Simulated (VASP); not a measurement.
# La3SnC (Pm-3m) in VASP: further runs

Runs on La3SnC. Level: LDA. Tasks: single point, relaxation of volume and atoms at fixed shape.

Program: VASP 6.6.1. These are calculated values, not measurements. Logs are shortened: lines on timing, memory, paths and dates and some standing lists are left out, and cuts for length are marked.

**1. The cell of the first run**

Symmetry: Pm-3m, No. 221, cubic system. The conventional cell has a = 5.100 Å, b = 5.100 Å, c = 5.100 Å, α = 90.00°, β = 90.00°, γ = 90.00°. La (site symmetry 4/mmm) has 2 C at 2.55 Å within 3.4 Å. Within 4.7 Å of Sn (site symmetry m-3m) lie 12 La at 3.61 Å and 8 C at 4.42 Å. C (site symmetry m-3m) has 6 La at 2.55 Å within 3.4 Å.

**2. Single point, LDA**

INCAR

```
SYSTEM = La3SnC
ALGO = Normal
EDIFF = 1E-6
ENCUT = 600
GGA_COMPAT = .FALSE.
ISIF = 2
ISMEAR = -1
LASPH = .TRUE.
LCHARG = .FALSE.
LMAXMIX = 6
LREAL = .FALSE.
LWAVE = .FALSE.
NBANDS = 34
NELM = 200
PREC = Accurate
SIGMA = 0.1
```

KPOINTS

```
k-points
0
G
  4 4 4
  0 0 0
```

POSCAR

```
La3SnC
1.0
    5.0998655194      0.0000000000      0.0000000000
    0.0000000000      5.0998655194      0.0000000000
    0.0000000000      0.0000000000      5.0998655194
La Sn C
3 1 1
Direct
    0.5000000000      0.0000000000      0.0000000000
    0.0000000000      0.0000000000      0.5000000000
    0.0000000000      0.5000000000      0.0000000000
    0.5000000000      0.5000000000      0.5000000000
    0.0000000000      0.0000000000      0.0000000000
```

Potentials or basis: VASP PAW LDA potentials, release 64 (La, Sn_d, C).

Run with:

```sh
$ cat potpaw_LDA.64/La/POTCAR potpaw_LDA.64/Sn_d/POTCAR potpaw_LDA.64/C/POTCAR > POTCAR
$ mpirun -np 1 vasp_std > vasp.out
```

OUTCAR:

```text
SYSTEM = La3SnC
   EDIFF = 1E-6
   ENCUT = 600
   ISIF = 2
   ISMEAR = -1
   LASPH = .TRUE.
   LREAL = .FALSE.
   NELM = 200
   PREC = Accurate

 ion  position               nearest neighbor table
   1  0.500  0.000  0.000-   5 2.55   5 2.55   4 3.61   2 3.61   2 3.61   4 3.61   3 3.61   4 3.61
                             4 3.61   2 3.61   3 3.61   3 3.61   2 3.61   3 3.61
   2  0.000  0.000  0.500-   5 2.55   5 2.55   4 3.61   1 3.61   1 3.61   3 3.61   3 3.61   3 3.61
                             4 3.61   3 3.61   1 3.61   4 3.61   1 3.61   4 3.61
   3  0.000  0.500  0.000-   5 2.55   5 2.55   4 3.61   1 3.61   2 3.61   4 3.61   1 3.61   2 3.61
                             2 3.61   2 3.61   1 3.61   4 3.61   4 3.61   1 3.61
   4  0.500  0.500  0.500-   1 3.61   2 3.61   3 3.61   1 3.61   3 3.61   1 3.61   2 3.61   1 3.61
                             2 3.61   3 3.61   3 3.61   2 3.61
   5  0.000  0.000  0.000-   1 2.55   2 2.55   3 2.55   2 2.55   3 2.55   1 2.55

  LATTYP: Found a simple cubic cell.
 ALAT       =     5.0998655194

  Lattice vectors:

 A1 = (   5.0998655194,   0.0000000000,   0.0000000000)
 A2 = (   0.0000000000,   5.0998655194,   0.0000000000)
 A3 = (   0.0000000000,   0.0000000000,   5.0998655194)

Analysis of symmetry for initial positions (statically):
=====================================================================
 Subroutine PRICEL returns:
 Original cell was already a primitive cell.

 Routine SETGRP: Setting up the symmetry group for a
 simple cubic supercell.

 Subroutine GETGRP returns: Found 48 space group operations
 (whereof 48 operations were pure point group operations)
 out of a pool of 48 trial point group operations.

The static configuration has the point symmetry O_h .

Analysis of symmetry for dynamics (positions and initial velocities):
=====================================================================
 Subroutine PRICEL returns:
 Original cell was already a primitive cell.

 Routine SETGRP: Setting up the symmetry group for a
 simple cubic supercell.

 Subroutine GETGRP returns: Found 48 space group operations
 (whereof 48 operations were pure point group operations)
 out of a pool of 48 trial point group operations.

The dynamic configuration has the point symmetry O_h .

 Subroutine INISYM returns: Found 48 space group operations
 (whereof 48 operations are pure point group operations),
[... 85 lines left out ...]
   ENCUT  =  600.0 eV  44.10 Ry    6.64 a.u.  10.19 10.19 10.19*2*pi/ulx,y,z
   NELM   =    200;   NELMIN=  2; NELMDL= -5     # of ELM steps
   EDIFF  = 0.1E-05   stopping-criterion for ELM
   LREAL  =      F    real-space projection
   EDIFFG = 0.1E-04   stopping-criterion for IOM
   NSW    =      0    number of steps for IOM
   IBRION =     -1    ionic relax: 0-MD 1-quasi-New 2-CG
   NFREE  =      0    steps in history (QN), initial steepest desc. (CG)
   ISIF   =      2    stress and relaxation
   ISYM   =      2    0-nonsym 1-usesym 2-fastsym
   POTIM  = 0.5000    time-step for ionic-motion
   TEBEG  =    0.0;   TEEND  =   0.0 temperature during run
   PSTRESS=    0.0 pullay stress
   NELECT =      51.0000    total number of electrons
   NUPDOWN=      -1.0000    fix difference up-down
   EMIN   =  10.00;   EMAX   =-10.00  energy-range for DOS
   EFERMI =   0.00;   METHOD = LEGACY
   ISMEAR =    -1;   SIGMA  =   0.10  broadening in eV -4-tet -1-fermi 0-gaus
   EFERMI_NEDOS =   21; number of points for ismear=-14 and -15
   IALGO  =     38    algorithm
   IMIX   =      4    mixing-type and parameters
     AMIX     =   0.40;   BMIX     =  1.00
     AMIX_MAG =   1.60;   BMIX_MAG =  1.00
  volume/ion in A,a.u.               =      26.53       179.02
  Fermi-wavevector in a.u.,A,eV,Ry     =   1.190436  2.249598 19.281341  1.417139
  Thomas-Fermi vector in A             =   2.326521
   LORBIT       =      0    0 simple, 1 ext, 2 COOP (PROOUT), +10 PAW based schemes
   GGA     = CA    functional components
   LHFCALC =     F    Hartree Fock is set to
   AEXX    =    0.0000 exact exchange contribution
   IVDW    =     0    specifies the selected vdW correction
   LEPSILON=     F    determine dielectric tensor
   LRPA    =     F    only Hartree local field effects (RPA)
 non-spin polarized calculation
  energy-cutoff  :      600.00
  volume of cell :      132.64
 maximum number of plane-waves:      4468
 NGX is ok and might be reduce to    42

 number of electron      51.0000005 magnetization

 Free energy of the ion-electron system (eV)
  ---------------------------------------------------
  ext. energy  EPLUGINS =         0.00000000
  ---------------------------------------------------
  free energy    TOTEN  =       -33.76855276 eV

  energy without entropy =      -33.66608530  energy(sigma->0) =      -33.71731903

 E-fermi :   8.3333     XC(G=0): -10.4045

 val. band max:        8.3284090533   @ k =   0.0000   0.0000   0.0000
 cond. band min:       8.3554999768   @ k =   0.2500   0.2500   0.0000
 fundamental gap:      0.0270909235
 Fermi energy:         8.3332650673

 k-point     1 :       0.0000    0.0000    0.0000
  band No.  band energies     occupation
      1     -24.0133      2.00000
      2     -23.6821      2.00000
      3     -23.6821      2.00000
      4     -12.1848      2.00000
      5     -12.1848      2.00000
      6     -12.1848      2.00000
[... 359 lines left out ...]
     33      10.1578      0.00000
     34      10.1682      0.00000

------------------------ aborting loop because EDIFF is reached ----------------------------------------

  FORCE on cell =-STRESS in cart. coord.  units (eV):
  Direction    XX          YY          ZZ          XY          YZ          ZX
  --------------------------------------------------------------------------------------
  -------------------------------------------------------------------------------------
  Total       -0.0135760     -0.0135760     -0.0135760     -0.0000000     -0.0000000      0.0000000
  in kB       -0.1639860     -0.1639860     -0.1639860     -0.0000000     -0.0000000      0.0000000
  external PRESSURE =      -0.1639860 kB  Pullay stress =       0.0000000 kB

 VOLUME and BASIS-vectors are now :
 -----------------------------------------------------------------------------
  energy-cutoff  :      600.00
  volume of cell :      132.64
      direct lattice vectors                 reciprocal lattice vectors
     5.099865519  0.000000000  0.000000000     0.196083602  0.000000000  0.000000000
     0.000000000  5.099865519  0.000000000     0.000000000  0.196083602  0.000000000
     0.000000000  0.000000000  5.099865519     0.000000000  0.000000000  0.196083602

 POSITION                                       TOTAL-FORCE (eV/Angst)
 -----------------------------------------------------------------------------------
      2.54993      0.00000      0.00000         0.000000      0.000000      0.000000
      0.00000      0.00000      2.54993         0.000000      0.000000      0.000000
      0.00000      2.54993      0.00000         0.000000      0.000000      0.000000
      2.54993      2.54993      2.54993         0.000000      0.000000      0.000000
      0.00000      0.00000      0.00000         0.000000      0.000000      0.000000
 -----------------------------------------------------------------------------------
    total drift:                                0.000000      0.000000     -0.000000

  FREE ENERGIE OF THE ION-ELECTRON SYSTEM (eV)
  ---------------------------------------------------
  free  energy   TOTEN  =       -33.7685527566 eV

  energy  without entropy=      -33.6660853044  energy(sigma->0) =      -33.71731903
```

OSZICAR:

```text
N       E                     dE             d eps       ncg     rms          rms(c)
DAV:   1     0.621020446838E+03    0.62102E+03   -0.20579E+04   680   0.248E+03
DAV:   2     0.103144331497E+03   -0.51788E+03   -0.50053E+03  1040   0.475E+02
DAV:   3    -0.204158579711E+02   -0.12356E+03   -0.12103E+03  1064   0.253E+02
DAV:   4    -0.365965682457E+02   -0.16181E+02   -0.15136E+02  1270   0.876E+01
DAV:   5    -0.389136681690E+02   -0.23171E+01   -0.22849E+01  1336   0.338E+01    0.114E+01
DAV:   6    -0.340989140618E+02    0.48148E+01   -0.46517E+01  1224   0.274E+01    0.608E+00
DAV:   7    -0.338365295115E+02    0.26238E+00   -0.65935E+00  1304   0.174E+01    0.242E+00
DAV:   8    -0.337665494051E+02    0.69980E-01   -0.57136E-01  1240   0.475E+00    0.810E-01
DAV:   9    -0.337682287530E+02   -0.16793E-02   -0.80022E-02  1352   0.197E+00    0.325E-01
DAV:  10    -0.337684221552E+02   -0.19340E-03   -0.10872E-02  1360   0.725E-01    0.152E-01
DAV:  11    -0.337685469084E+02   -0.12475E-03   -0.16619E-03  1352   0.325E-01    0.565E-02
DAV:  12    -0.337685561231E+02   -0.92147E-05   -0.43522E-04  1360   0.142E-01    0.161E-02
DAV:  13    -0.337685520938E+02    0.40293E-05   -0.77260E-05  1296   0.682E-02    0.490E-03
DAV:  14    -0.337685527566E+02   -0.66277E-06   -0.98231E-06  1080   0.256E-02
   1 F= -.33768553E+02 E0= -.33717319E+02  d E =-.102467E+00
```

Wall time 2.2 min (1 thread of Intel Xeon 8481C, shared host); peak memory 0.25 GiB.

Results:

* Free energy: -33.7686 eV
* Pressure: 0.0 GPa
* Band gap on the k mesh: zero (an odd number of electrons rules out a gap without spin polarisation)

Levels at points of the mesh, in eV from the Fermi level:
| k point | band 23 | band 24 | band 25 | band 26 | band 27 | band 28 |
| --- | --- | --- | --- | --- | --- | --- |
| (0.00, 0.00, 0.00) | -0.79 | -0.79 | 0.00 | 0.00 | 0.00 | 0.05 |
| (0.50, 0.00, 0.00) | -1.25 | -0.43 | -0.41 | -0.41 | 0.54 | 1.14 |
| (0.50, 0.50, 0.00) | -1.77 | -1.77 | -0.87 | 1.19 | 1.19 | 1.28 |
| (0.50, 0.50, 0.50) | -0.52 | -0.52 | -0.52 | 1.06 | 1.06 | 1.06 |

Caveat: spin-orbit coupling is left out, which moves the levels of the heavy elements.

**3. Relaxation of volume and atoms at fixed shape, LDA**

This run uses another cell than the first one, of 28.45 Å³/atom.

INCAR

```
SYSTEM = La3SnC
PREC = Accurate
ENCUT = 600
EDIFF = 1E-7
ISMEAR = -1
SIGMA = 0.1
LREAL = .FALSE.
LASPH = .TRUE.
NELM = 200
ALGO = Normal
ISIF = 8
LWAVE = .FALSE.
LCHARG = .FALSE.
GGA = CA
IBRION = 2
NSW = 80
EDIFFG = -0.005
GGA_COMPAT = .FALSE.
NELMIN = 4
LMAXMIX = 6
```

KPOINTS

```
regular mesh
0
G
  4 4 4
  0 0 0
```

POSCAR: that of step 2 with these lines changed.

```diff
@@ -2,5 +2,5 @@
 1.0
-    5.0998655194      0.0000000000      0.0000000000
-    0.0000000000      5.0998655194      0.0000000000
-    0.0000000000      0.0000000000      5.0998655194
+    5.2203000000      0.0000000000      0.0000000000
+    0.0000000000      5.2203000000      0.0000000000
+    0.0000000000      0.0000000000      5.2203000000
 La Sn C
```

Potentials or basis: VASP PAW LDA potentials, release 64 (La, Sn_d, C).

Run with:

```sh
$ cat potpaw_LDA.64/La/POTCAR potpaw_LDA.64/Sn_d/POTCAR potpaw_LDA.64/C/POTCAR > POTCAR
$ mpirun -np 1 vasp_std > vasp.out
```

OUTCAR:

```text
SYSTEM = La3SnC
   PREC = Accurate
   ENCUT = 600
   EDIFF = 1E-7
   ISMEAR = -1
   LREAL = .FALSE.
   LASPH = .TRUE.
   NELM = 200
   ISIF = 8
   GGA = CA
   IBRION = 2
   NSW = 80
   EDIFFG = -0.005
   NELMIN = 4

 ion  position               nearest neighbor table
   1  0.500  0.000  0.000-   5 2.61   5 2.61   4 3.69   4 3.69   4 3.69   4 3.69
   2  0.000  0.000  0.500-   5 2.61   5 2.61   4 3.69   4 3.69   4 3.69   4 3.69
   3  0.000  0.500  0.000-   5 2.61   5 2.61   4 3.69   4 3.69   4 3.69   4 3.69
   4  0.500  0.500  0.500-   1 3.69   2 3.69   3 3.69   1 3.69   3 3.69   1 3.69   2 3.69   1 3.69
                             2 3.69   3 3.69   3 3.69   2 3.69
   5  0.000  0.000  0.000-   1 2.61   2 2.61   3 2.61   2 2.61   3 2.61   1 2.61

  LATTYP: Found a simple cubic cell.
 ALAT       =     5.2203000000

  Lattice vectors:

 A1 = (   5.2203000000,   0.0000000000,   0.0000000000)
 A2 = (   0.0000000000,   5.2203000000,   0.0000000000)
 A3 = (   0.0000000000,   0.0000000000,   5.2203000000)

Analysis of symmetry for initial positions (statically):
=====================================================================
 Subroutine PRICEL returns:
 Original cell was already a primitive cell.

 Routine SETGRP: Setting up the symmetry group for a
 simple cubic supercell.
[... 150 lines left out ...]

 number of electron      50.9999993 magnetization

 Free energy of the ion-electron system (eV)
  ---------------------------------------------------
  ext. energy  EPLUGINS =         0.00000000
  ---------------------------------------------------
  free energy    TOTEN  =       -33.63420001 eV

  energy without entropy =      -33.53626447  energy(sigma->0) =      -33.58523224

------------------------ aborting loop because EDIFF is reached ----------------------------------------

  FORCE on cell =-STRESS in cart. coord.  units (eV):
  Direction    XX          YY          ZZ          XY          YZ          ZX
  --------------------------------------------------------------------------------------
  -------------------------------------------------------------------------------------
  Total       -3.7955878     -3.7955878     -3.7955878     -0.0000000      0.0000000     -0.0000000
  in kB      -42.7467632    -42.7467632    -42.7467632     -0.0000000      0.0000000     -0.0000000
  external PRESSURE =     -42.7467632 kB  Pullay stress =       0.0000000 kB
[... 65 lines left out ...]
--------------------------------------- Ionic step        3  -------------------------------------------

 number of electron      51.0000005 magnetization

 Free energy of the ion-electron system (eV)
  ---------------------------------------------------
  ext. energy  EPLUGINS =         0.00000000
  ---------------------------------------------------
  free energy    TOTEN  =       -33.77012678 eV

  energy without entropy =      -33.66764240  energy(sigma->0) =      -33.71888459

 E-fermi :   8.3352     XC(G=0): -10.4053

 val. band max:        8.3304535192   @ k =   0.0000   0.0000   0.0000
 cond. band min:       8.3573618368   @ k =   0.2500   0.2500   0.0000
 fundamental gap:      0.0269083176
 Fermi energy:         8.3351902766

 k-point     1 :       0.0000    0.0000    0.0000
  band No.  band energies     occupation
      1     -24.0109      2.00000
      2     -23.6794      2.00000
      3     -23.6794      2.00000
      4     -12.1831      2.00000
      5     -12.1831      2.00000
      6     -12.1831      2.00000
[... 351 lines left out ...]
  FREE ENERGIE OF THE ION-ELECTRON SYSTEM (eV)
  ---------------------------------------------------
  free  energy   TOTEN  =       -33.7701267752 eV

  energy  without entropy=      -33.6676424049  energy(sigma->0) =      -33.71888459

 reached required accuracy - stopping structural energy minimisation
```

CONTCAR:

```text
La3SnC
   1.00000000000000
     5.0995476313630848    0.0000000000000000    0.0000000000000000
     0.0000000000000000    5.0995476313630848    0.0000000000000000
     0.0000000000000000    0.0000000000000000    5.0995476313630848
  La              Sn              C
     3     1     1
Direct
     0.5000000000000000    0.0000000000000000    0.0000000000000000
     0.0000000000000000    0.0000000000000000    0.5000000000000000
     0.0000000000000000    0.5000000000000000    0.0000000000000000
     0.5000000000000000    0.5000000000000000    0.5000000000000000
     0.0000000000000000    0.0000000000000000    0.0000000000000000

  0.00000000E+00  0.00000000E+00  0.00000000E+00
  0.00000000E+00  0.00000000E+00  0.00000000E+00
  0.00000000E+00  0.00000000E+00  0.00000000E+00
  0.00000000E+00  0.00000000E+00  0.00000000E+00
  0.00000000E+00  0.00000000E+00  0.00000000E+00
```

Wall time 5.5 min (1 thread of Intel Xeon 8481C, shared host); peak memory 0.26 GiB.

Results:

```yaml
Free_energy: -33.7701 eV
Relaxed_volume: 26.52 Å³/atom
Relaxed_cell: a = 5.100 Å, b = 5.100 Å, c = 5.100 Å, α = 90.00°, β = 90.00°, γ = 90.00°
Space_group_after_relaxing_to_0.1_Å: Pm-3m (No. 221)
Energy_gained_by_relaxing: 27.2 meV/atom
Ionic_steps: 3
Pressure_after_relaxing: 0.0 GPa
Band_gap_on_the_k_mesh: zero (an odd number of electrons rules out a gap without spin polarisation)
```

The path:
```tsv
step	energy change (eV)	largest force (eV/Å)	pressure (GPa)	volume (Å³)
1	0.0000	0.0000	-4.27	142.26
2	-0.0857	0.0000	3.07	127.20
3	-0.1359	0.0000	-0.02	132.62
```

Final structure:
```
La Sn C
1.0
     5.09955    0.00000    0.00000
     0.00000    5.09955    0.00000
     0.00000    0.00000    5.09955
La Sn C
3 1 1
Direct
  0.50000 0.00000 0.00000
  0.00000 0.00000 0.50000
  0.00000 0.50000 0.00000
  0.50000 0.50000 0.50000
  0.00000 0.00000 0.00000
```

Levels at points of the mesh, in eV from the Fermi level:
```tsv
k point	band 23	band 24	band 25	band 26	band 27	band 28
(0.00, 0.00, 0.00)	-0.79	-0.79	0.00	0.00	0.00	0.05
(0.50, 0.00, 0.00)	-1.25	-0.43	-0.41	-0.41	0.54	1.14
(0.50, 0.50, 0.00)	-1.77	-1.77	-0.87	1.19	1.19	1.28
(0.50, 0.50, 0.50)	-0.52	-0.52	-0.52	1.06	1.06	1.06
```

Caveat: the highest band is partly filled, so the run has too few bands; spin-orbit coupling is left out, which moves the levels of the heavy elements.

The gap in the log of VASP goes by the Fermi energy; the results here count the filled bands.